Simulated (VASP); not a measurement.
# CdTe (Imm2) in VASP: a series of runs, part 3 of 3

VASP 6.6.1. The steps go on from the part before.

## Step 6: Single point, PBE (strained cell)

The input, INCAR:

```
SYSTEM = CdTe
  PREC = Accurate
  ENCUT = 500
  EDIFF = 1E-6
  ISMEAR = 0
  SIGMA = 0.02
  LREAL = .FALSE.
  LASPH = .TRUE.
  NELM = 120
  ALGO = Normal
  ISIF = 2
  LWAVE = .FALSE.
  LCHARG = .TRUE.
  GGA = PE
  LELF = .TRUE.
  LVHAR = .TRUE.
  NBANDS = 16
  GGA_COMPAT = .FALSE.
```

The input, KPOINTS:

```
regular mesh
0
G
  8 8 8
  0 0 0
```

The input, POSCAR:

```
CdTe
1.0
    0.0170817042      3.3258230781      3.2880640628
    3.3258230781      0.0170817042      3.2880640628
    3.3429047824      3.3429047824      0.0000000001
Cd Te
1 1
Direct
    0.0009216837      0.0009216837     -0.0009216837
    0.2490783163      0.2490783163      0.2509216837
```

Potentials or basis: VASP PAW PBE potentials, release 64 (Cd, Te).

Started as:

```console
cat potpaw_PBE.64/Cd/POTCAR potpaw_PBE.64/Te/POTCAR > POTCAR
mpirun -np 1 vasp_std > vasp.out
```

OUTCAR:

```text
SYSTEM = CdTe
   PREC = Accurate
   ENCUT = 500
   EDIFF = 1E-6
   ISMEAR = 0
   LREAL = .FALSE.
   LASPH = .TRUE.
   NELM = 120
   ISIF = 2
   GGA = PE

 ion  position               nearest neighbor table
   1  0.001  0.001  0.999-   2 2.87   2 2.87   2 2.87   2 2.87
   2  0.249  0.249  0.251-   1 2.87   1 2.87   1 2.87   1 2.87

  LATTYP: Found a body centered orthorhombic cell.
 ALAT       =     4.6792669254
 B/A-ratio  =     1.0103251976
 C/A-ratio  =     1.4053757203

  Lattice vectors:

 A1 = (   3.3258230782,   0.0170817043,  -3.2880640627)
 A2 = (  -3.3258230781,  -0.0170817042,  -3.2880640628)
 A3 = (   0.0170817042,   3.3258230781,   3.2880640628)

Analysis of symmetry for initial positions (statically):
=====================================================================
 Subroutine PRICEL returns:
 Original cell was already a primitive cell.

 Routine SETGRP: Setting up the symmetry group for a
 body centered orthorhombic supercell.

 Subroutine GETGRP returns: Found  4 space group operations
 (whereof  4 operations were pure point group operations)
 out of a pool of  8 trial point group operations.

The static configuration has the point symmetry C_2v.

Analysis of symmetry for dynamics (positions and initial velocities):
=====================================================================
 Subroutine PRICEL returns:
 Original cell was already a primitive cell.

 Routine SETGRP: Setting up the symmetry group for a
 body centered orthorhombic supercell.

 Subroutine GETGRP returns: Found  4 space group operations
 (whereof  4 operations were pure point group operations)
 out of a pool of  8 trial point group operations.

The dynamic configuration has the point symmetry C_2v.

 Subroutine INISYM returns: Found  4 space group operations
 (whereof  4 operations are pure point group operations),
 and found     1 'primitive' translations

[... 114 lines left out ...]
     AMIX_MAG =   1.60;   BMIX_MAG =  1.00
  volume/ion in A,a.u.               =      36.37       245.43
  Fermi-wavevector in a.u.,A,eV,Ry     =   1.027811  1.942281 14.373135  1.056396
  Thomas-Fermi vector in A             =   2.161775
   LORBIT       =      0    0 simple, 1 ext, 2 COOP (PROOUT), +10 PAW based schemes
   GGA     = PE    functional components
   LHFCALC =     F    Hartree Fock is set to
   AEXX    =    0.0000 exact exchange contribution
   IVDW    =     0    specifies the selected vdW correction
   LEPSILON=     F    determine dielectric tensor
   LRPA    =     F    only Hartree local field effects (RPA)
 non-spin polarized calculation
 Gauss-broadening in eV      SIGMA  =   0.02
  energy-cutoff  :      500.00
  volume of cell :       72.74
 maximum number of plane-waves:      1873
 NGX is ok and might be reduce to    36
   NGX = 17   NGY = 17   NGZ = 17

 number of electron      18.0000005 magnetization

 Free energy of the ion-electron system (eV)
  ---------------------------------------------------
  ext. energy  EPLUGINS =         0.00000000
  ---------------------------------------------------
  free energy    TOTEN  =        -4.81134274 eV

  energy without entropy =       -4.81134274  energy(sigma->0) =       -4.81134274

 E-fermi :   1.8827     XC(G=0):  -8.2935

 val. band max:        1.7876902174   @ k =   0.0000   0.0000   0.0000
 cond. band min:       2.3377081356   @ k =   0.0000   0.0000   0.0000
 fundamental gap:      0.5500179182
 Fermi energy:         1.8826992659

 k-point     1 :       0.0000    0.0000    0.0000
  band No.  band energies     occupation
      1      -9.0487      2.00000
      2      -6.3137      2.00000
      3      -6.3134      2.00000
      4      -6.3109      2.00000
      5      -6.0989      2.00000
      6      -6.0980      2.00000
[... 433 lines left out ...]
      3      -6.2728      2.00000
      4      -6.1729      2.00000
      5      -6.0998      2.00000
      6      -6.0913      2.00000
[... 8 lines left out ...]
     15      10.9445      0.00000
     16      11.0240      0.00000

 [... further k-points ...]

------------------------ aborting loop because EDIFF is reached ----------------------------------------

  FORCE on cell =-STRESS in cart. coord.  units (eV):
  Direction    XX          YY          ZZ          XY          YZ          ZX
  --------------------------------------------------------------------------------------
  -------------------------------------------------------------------------------------
  Total       -0.0361501     -0.0361501      0.0472517     -0.0882286     -0.0000000     -0.0000000
  in kB       -0.7962757     -0.7962757      1.0408091     -1.9434037     -0.0000000     -0.0000000
  external PRESSURE =      -0.1839141 kB  Pullay stress =       0.0000000 kB

 VOLUME and BASIS-vectors are now :
 -----------------------------------------------------------------------------
  energy-cutoff  :      500.00
  volume of cell :       72.74
      direct lattice vectors                 reciprocal lattice vectors
     0.017081704  3.325823078  3.288064063    -0.151114863  0.151114863  0.152065164
     3.325823078  0.017081704  3.288064063     0.151114863 -0.151114863  0.152065164
     3.342904782  3.342904782  0.000000000     0.149570518  0.149570518 -0.152065164

 POSITION                                       TOTAL-FORCE (eV/Angst)
 -----------------------------------------------------------------------------------
      3.34290      3.34290      0.00606        -0.000000     -0.000000      0.001526
      1.67145      1.67145      1.63797         0.000000      0.000000     -0.001526
 -----------------------------------------------------------------------------------
    total drift:                               -0.000000     -0.000000      0.000009

  FREE ENERGIE OF THE ION-ELECTRON SYSTEM (eV)
  ---------------------------------------------------
  free  energy   TOTEN  =        -4.8113427415 eV

  energy  without entropy=       -4.8113427415  energy(sigma->0) =       -4.81134274
```

stdout:

```text
POSCAR found type information on POSCAR CdTe
 POSCAR found :  2 types and       2 ions
 scaLAPACK will be used
 LDA part: xc-table for (Slater+PW92), standard interpolation
 POSCAR, INCAR and KPOINTS ok, starting setup
 FFT: planning ... GRIDC
 FFT: planning ... GRID_SOFT
 FFT: planning ... GRID
 WAVECAR not read
 entering main loop
```

It took 1.7 min on 1 thread of Intel Xeon 8259CL, shared host; peak memory 0.28 GiB.

Results:

| Property | Result |
| --- | --- |
| Free energy | -4.8113 eV |
| Pressure | 0.0 GPa |
| Band gap on the k mesh | 0.55 eV |

Stress tensor (GPa, compression positive):
```
-0.08 -0.19  0.00
-0.19 -0.08  0.00
 0.00  0.00  0.10
```

Caveat: the cell differs from its parent crystal (strained cell); spin-orbit coupling is left out, which moves the levels of the heavy elements.

## Step 7: Single point, PBE

The input, INCAR:

```
SYSTEM = CdTe
PREC     = Accurate       ! precision mode
ENCUT    = 500            ! plane-wave cutoff, eV
EDIFF    = 1E-6           ! SCF threshold, eV
ISMEAR   = 0              ! smearing method
SIGMA    = 0.01           ! smearing width, eV
LREAL    = .FALSE.        ! projectors in reciprocal space
LASPH    = .TRUE.         ! aspherical terms in the spheres
NELM     = 120            ! most SCF steps
ALGO     = Normal         ! electronic algorithm
ISIF     = 2              ! what is computed and relaxed
LWAVE    = .FALSE.        ! write WAVECAR
LCHARG   = .FALSE.        ! write CHGCAR
GGA      = PE             ! functional
NBANDS   = 16             ! bands
GGA_COMPAT= .FALSE.
```

The input, KPOINTS:

```
Automatic mesh
0
G
  8 8 8
  0 0 0
```

POSCAR is that of step 6.

Started as:

```console
cat potpaw_PBE.64/Cd/POTCAR potpaw_PBE.64/Te/POTCAR > POTCAR
mpirun -np 1 vasp_std > vasp.out
```

Run time: 1.7 min. Hardware: 1 thread of Intel Xeon 8259CL, shared host; peak memory 0.28 GiB.

The run converged. Its results:

```yaml
Free_energy: -4.8113 eV
Pressure: 0.0 GPa
Band_gap_on_the_k_mesh: 0.55 eV
```

Stress tensor (GPa, compression positive):
```
-0.08 -0.19  0.00
-0.19 -0.08  0.00
 0.00  0.00  0.10
```

Levels at points of the mesh, in eV from the valence-band top:
```csv
k point,band 7,band 8,band 9,band 10,band 11,band 12
"(0.00, 0.00, 0.00)",-0.06,-0.01,0.00,0.55,4.58,4.62
"(0.50, 0.00, 0.00)",-4.07,-0.75,-0.68,1.70,5.13,5.21
"(0.50, 0.50, 0.00)",-3.98,-1.74,-1.66,2.56,2.73,8.52
"(0.00, 0.00, 0.50)",-4.09,-0.70,-0.68,1.76,5.18,5.23
"(0.50, 0.00, 0.50)",-4.03,-1.66,-1.65,2.68,2.74,8.42
```

Caveat: spin-orbit coupling is left out, which moves the levels of the heavy elements.

## Step 8: Overview

| cell | smearing | gap on the mesh (eV) | pressure (GPa) |
| --- | --- | --- | --- |
| a = 4.678, b = 4.678, c = 4.728 Å, angles 59.6, 59.6, 59.9°, 2 atoms | gaussian 0.02 eV | 0.55 | 0.0 |
| a = 4.684, b = 4.684, c = 4.728 Å, angles 59.7, 59.7, 59.8°, 2 atoms | gaussian 0.02 eV | 0.54 | -0.1 |
| a = 4.682, b = 4.682, c = 4.728 Å, angles 59.7, 59.7, 59.8°, 2 atoms | gaussian 0.02 eV | 0.55 | -0.1 |
| a = 4.678, b = 4.678, c = 4.728 Å, angles 59.6, 59.6, 60.0°, 2 atoms | gaussian 0.02 eV | 0.55 | 0.0 |
| a = 4.677, b = 4.677, c = 4.728 Å, angles 59.6, 59.6, 60.0°, 2 atoms | gaussian 0.02 eV | 0.55 | 0.0 |
| a = 4.677, b = 4.677, c = 4.728 Å, angles 59.6, 59.6, 60.0°, 2 atoms | gaussian 0.01 eV | 0.55 | 0.0 |

Alike in all rows: task single point; level PBE; potentials or basis VASP PAW PBE potentials, release 64 (Cd, Te); no spin polarisation; k mesh 8 × 8 × 8; cutoff (eV) 500.

Caveats: spin-orbit coupling is left out, which moves the levels of the heavy elements.

Total energies depend on the potentials used, so only differences within one code and one set of settings carry meaning.
